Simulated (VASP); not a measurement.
# InP (F-43m) in VASP: vibrations by perturbation theory with LDA

Aim: the vibrations by perturbation theory of InP with LDA.

Everything below comes from runs of VASP 6.6.1. Logs are shortened: lines on timing, memory, paths and dates and some standing lists are left out, and cuts for length are marked.

## (1) The cell of the first run

The structure is cubic, space group F-43m (No. 216). Conventional cell: a = 5.827 Å, b = 5.827 Å, c = 5.827 Å, α = 90.00°, β = 90.00°, γ = 90.00°. Within 3.3 Å of In (site symmetry -43m) lie 4 P at 2.52 Å. Within 3.3 Å of P (site symmetry -43m) lie 4 In at 2.52 Å.

## (2) Vibrations by perturbation theory, LDA

Input file INCAR:

```
SYSTEM = InP
PREC = Accurate
ENCUT = 500
EDIFF = 1E-8
ISMEAR = 0
SIGMA = 0.01
LREAL = .False.
LASPH = .True.
NELM = 120
ALGO = Normal
ISIF = 2
LWAVE = .False.
LCHARG = .False.
NBANDS = 16
IBRION = 8
NSW = 1
LEPSILON = .True.
GGA_COMPAT = .False.
```

Input file KPOINTS:

```
Automatic mesh
0
Gamma
  10 10 10
  0 0 0
```

Input file POSCAR:

```
InP
1.0
    0.0000000000      2.9135471974      2.9135471974
    2.9135471974      0.0000000000      2.9135471974
    2.9135471974      2.9135471974      0.0000000000
In P
1 1
Direct
    0.0000000000      0.0000000000      0.0000000000
    0.2500000000      0.2500000000      0.2500000000
```

Potentials or basis: VASP PAW LDA potentials, release 64 (In_d, P).

The run is started by

```bash
$ cat potpaw_LDA.64/In_d/POTCAR potpaw_LDA.64/P/POTCAR > POTCAR
$ mpirun -np 1 vasp_std > vasp.out
```

OUTCAR:

```text
SYSTEM = InP
   PREC = Accurate
   ENCUT = 500
   EDIFF = 1E-8
   ISMEAR = 0
   LREAL = .False.
   LASPH = .True.
   NELM = 120
   ISIF = 2
   IBRION = 8
   NSW = 1
   LEPSILON = .True.

 ion  position               nearest neighbor table
   1  0.000  0.000  0.000-   2 2.52   2 2.52   2 2.52   2 2.52
   2  0.250  0.250  0.250-   1 2.52   1 2.52   1 2.52   1 2.52

  LATTYP: Found a face centered cubic cell.
 ALAT       =     5.8270943948

  Lattice vectors:

 A1 = (   0.0000000000,   2.9135471974,   2.9135471974)
 A2 = (   2.9135471974,   0.0000000000,   2.9135471974)
 A3 = (   2.9135471974,   2.9135471974,   0.0000000000)

Analysis of symmetry for initial positions (statically):
=====================================================================
 Subroutine PRICEL returns:
 Original cell was already a primitive cell.

 Routine SETGRP: Setting up the symmetry group for a
 face centered cubic supercell.

 Subroutine GETGRP returns: Found 24 space group operations
 (whereof 24 operations were pure point group operations)
 out of a pool of 48 trial point group operations.

The static configuration has the point symmetry T_d .

Analysis of symmetry for dynamics (positions and initial velocities):
=====================================================================
 Subroutine PRICEL returns:
 Original cell was already a primitive cell.

 Routine SETGRP: Setting up the symmetry group for a
 face centered cubic supercell.

 Subroutine GETGRP returns: Found 24 space group operations
 (whereof 24 operations were pure point group operations)
 out of a pool of 48 trial point group operations.

The dynamic configuration has the point symmetry T_d .

 Subroutine INISYM returns: Found 24 space group operations
 (whereof 24 operations are pure point group operations),
 and found     1 'primitive' translations

----------------------------------------------------------------------------------------

                                     Primitive cell

  volume of cell :      49.4648

  direct lattice vectors                    reciprocal lattice vectors
     0.000000000  2.913547197  2.913547197    -0.171612116  0.171612116  0.171612116
     2.913547197  0.000000000  2.913547197     0.171612116 -0.171612116  0.171612116
     2.913547197  2.913547197  0.000000000     0.171612116  0.171612116 -0.171612116

  length of vectors
     4.120377961  4.120377961  4.120377961     0.297240904  0.297240904  0.297240904

  position of ions in fractional coordinates (direct lattice)
     0.000000000  0.000000000  0.000000000
     0.250000000  0.250000000  0.250000000

  ion indices of the primitive-cell ions
   primitive index   ion index
                 1           1
                 2           2

----------------------------------------------------------------------------------------

 KPOINTS: Automatic mesh

Automatic generation of k-mesh.
 Grid dimensions read from file:
 generate k-points for:   10   10   10

 Generating k-lattice:

  Cartesian coordinates                     Fractional coordinates (reciprocal lattice)
    -0.017161212  0.017161212  0.017161212     0.100000000  0.000000000  0.000000000
     0.017161212 -0.017161212  0.017161212     0.000000000  0.100000000  0.000000000
[... 605 lines left out ...]
  free energy    TOTEN  =        -1.90601239 eV

  energy without entropy =       -1.90601239

------------------------ aborting loop because EDIFF is reached ----------------------------------------

--------------------------------------- Ionic step        2  -------------------------------------------

------------------------ aborting loop because EDIFF is reached ----------------------------------------

--------------------------------------- Ionic step        3  -------------------------------------------

------------------------ aborting loop because EDIFF is reached ----------------------------------------

 PIEZOELECTRIC TENSOR FIELD DIRECTION 3  (e Angst)
 -----------------------------------------------------------------------------
    -0.00039 -2.54385  0.00000           (  0.00000 -0.03560  0.00000)
    -2.54385 -0.00039  0.00000           ( -0.03560  0.00000  0.00000)
     0.00000  0.00000 -0.00168           (  0.00000  0.00000 -0.00000)

 PIEZOELECTRIC TENSOR FIELD DIRECTION 3  (C/m^2)
 -----------------------------------------------------------------------------
    -0.00013 -0.82396  0.00000
    -0.82396 -0.00013  0.00000
     0.00000  0.00000 -0.00054

--------------------------------------- Ionic step        4  -------------------------------------------

------------------------ aborting loop because EDIFF is reached ----------------------------------------

[... ionic steps 5 to 6 ...]

--------------------------------------- Ionic step        7  -------------------------------------------

 Free energy of the ion-electron system (eV)
  ---------------------------------------------------
  ---------------------------------------------------
  free energy    TOTEN  =        -0.04910857 eV

  energy without entropy =       -0.04910857

------------------------ aborting loop because EDIFF is reached ----------------------------------------

 INTERNAL STRAIN TENSOR  FOR ION    2  DIRECTION 1   (eV/Angst):
 -----------------------------------------------------------------------------
     0.00757  0.00000  0.00000
     0.00000 -0.00260 -8.06679
     0.00000 -8.06679 -0.00260

 MACROSCOPIC STATIC DIELECTRIC TENSOR (including local field effects in DFT)
 ------------------------------------------------------
          14.338349     0.000000    -0.000000
          -0.000000    14.338349     0.000000
           0.000000     0.000000    14.338349
 ------------------------------------------------------

 PIEZOELECTRIC TENSOR (including local field effects)  for field in x, y, z        (e  Angst)
          XX          YY          ZZ          XY          YZ          ZX
  --------------------------------------------------------------------------------
  x     0.00000     0.00000     0.00000     0.00000    -2.55066     0.00000
  y    -0.00000    -0.00000    -0.00000     0.00000     0.00000    -2.55066
  z     0.00000    -0.00000    -0.00000    -2.55066     0.00000     0.00000

 PIEZOELECTRIC TENSOR (including local field effects)  for field in x, y, z        (C/m^2)
          XX          YY          ZZ          XY          YZ          ZX
  --------------------------------------------------------------------------------
  x     0.00000     0.00000     0.00000     0.00000    -0.82617     0.00000
  y    -0.00000    -0.00000    -0.00000     0.00000     0.00000    -0.82617
  z     0.00000    -0.00000    -0.00000    -0.82617     0.00000     0.00000

 BORN EFFECTIVE CHARGES (including local field effects) (in |e|, cummulative output)
 ---------------------------------------------------------------------------------
 ion    1
    1     2.51592     0.00000    -0.00000
    2     0.00000     2.51592     0.00000
    3    -0.00000     0.00000     2.51592
 ion    2
    1    -2.51592     0.00000     0.00000
    2     0.00000    -2.51592    -0.00000
    3     0.00000    -0.00000    -2.51592

 INTERNAL STRAIN TENSOR FOR ION    2 for displacements in x,y,z  (eV/Angst):
          X           Y           Z          XY          YZ          ZX
  --------------------------------------------------------------------------------
  x     0.00000     0.00000     0.00000     0.00000    -8.06679     0.00000
  y     0.00000     0.00000     0.00000     0.00000     0.00000    -8.06679
  z     0.00000     0.00000     0.00000    -8.06679     0.00000     0.00000

 SECOND DERIVATIVES (NOT SYMMETRIZED)
 ------------------------------------
               1X          1Y          1Z          2X          2Y          2Z
  1X    -8.263520    0.000000    0.000000    8.263520    0.000000    0.000000
  1Y     0.000000   -8.263520    0.000000    0.000000    8.263520    0.000000
  1Z     0.000000    0.000000   -8.263520    0.000000    0.000000    8.263520
  2X     8.236418    0.000000    0.000000   -8.236418    0.000000    0.000000
  2Y     0.000000    8.236418    0.000000    0.000000   -8.236418    0.000000
  2Z     0.000000    0.000000    8.236418    0.000000    0.000000   -8.236418

 Eigenvectors and eigenvalues of the dynamical matrix
 ----------------------------------------------------

   1 f  =    9.087286 THz    57.097100 2PiTHz  303.119221 cm-1    37.581977 meV
             X         Y         Z           dx          dy          dz
      0.000000  0.000000  0.000000     0.000000    0.461520    0.000000
      1.456774  1.456774  1.456774     0.000000   -0.887130    0.000000
[... 21 lines left out ...]
   6 f/i=    0.006111 THz     0.038398 2PiTHz    0.203848 cm-1     0.025274 meV
             X         Y         Z           dx          dy          dz
      0.000000  0.000000  0.000000     0.000000    0.000000    0.887130
      1.456774  1.456774  1.456774     0.000000    0.000000    0.461520

--------------------------------------------------------------------------------------------------------

 MACROSCOPIC STATIC DIELECTRIC TENSOR IONIC CONTRIBUTION
 ------------------------------------------------------
           2.806788    -0.000000    -0.000000
          -0.000000     2.806788     0.000000
          -0.000000     0.000000     2.806788
 ------------------------------------------------------

 ELASTIC MODULI CONTR FROM IONIC RELAXATION (kBar)
 Direction    XX          YY          ZZ          XY          YZ          ZX
 --------------------------------------------------------------------------------
 XX          -0.0000     -0.0000      0.0000     -0.0000      0.0000     -0.0000
 YY          -0.0000     -0.0000     -0.0000     -0.0000     -0.0000     -0.0000
 ZZ           0.0000     -0.0000     -0.0000      0.0000     -0.0000     -0.0000
 XY          -0.0000     -0.0000      0.0000   -251.1738      0.0000      0.0000
 YZ           0.0000     -0.0000     -0.0000      0.0000   -251.1738      0.0000
 ZX          -0.0000     -0.0000     -0.0000      0.0000      0.0000   -251.1738
 --------------------------------------------------------------------------------

 PIEZOELECTRIC TENSOR IONIC CONTR  for field in x, y, z        (C/m^2)
          XX          YY          ZZ          XY          YZ          ZX
  --------------------------------------------------------------------------------
  x    -0.00000     0.00000     0.00000    -0.00000     0.79007     0.00000
  y     0.00000     0.00000     0.00000     0.00000     0.00000     0.79007
  z     0.00000     0.00000    -0.00000     0.79007    -0.00000     0.00000
```

Wall time 23 min (1 thread of Intel Xeon 8259CL, shared host); peak memory 0.43 GiB.

Results:

* Electronic dielectric tensor (diagonal): 14.34
* Born charges (mean of the diagonal): In +2.52; P -2.52 e
* Highest phonon frequency at Γ, LO-TO splitting left out: 303 cm⁻¹

Phonon frequencies in cm⁻¹ (negative: imaginary):
```tsv
q point	frequencies
(0.000, 0.000, 0.000)	0 0 0 303 303 303
```

Electronic dielectric tensor:
```
14.34  0.00  0.00
 0.00 14.34  0.00
 0.00  0.00 14.34
```

Born effective charge tensors (e):
atom 1, In
```
2.52 0.00 0.00
0.00 2.52 0.00
0.00 0.00 2.52
```
atom 2, P
```
-2.52  0.00  0.00
 0.00 -2.52  0.00
 0.00  0.00 -2.52
```

Caveat: spin-orbit coupling is left out, which moves the levels of the heavy elements.
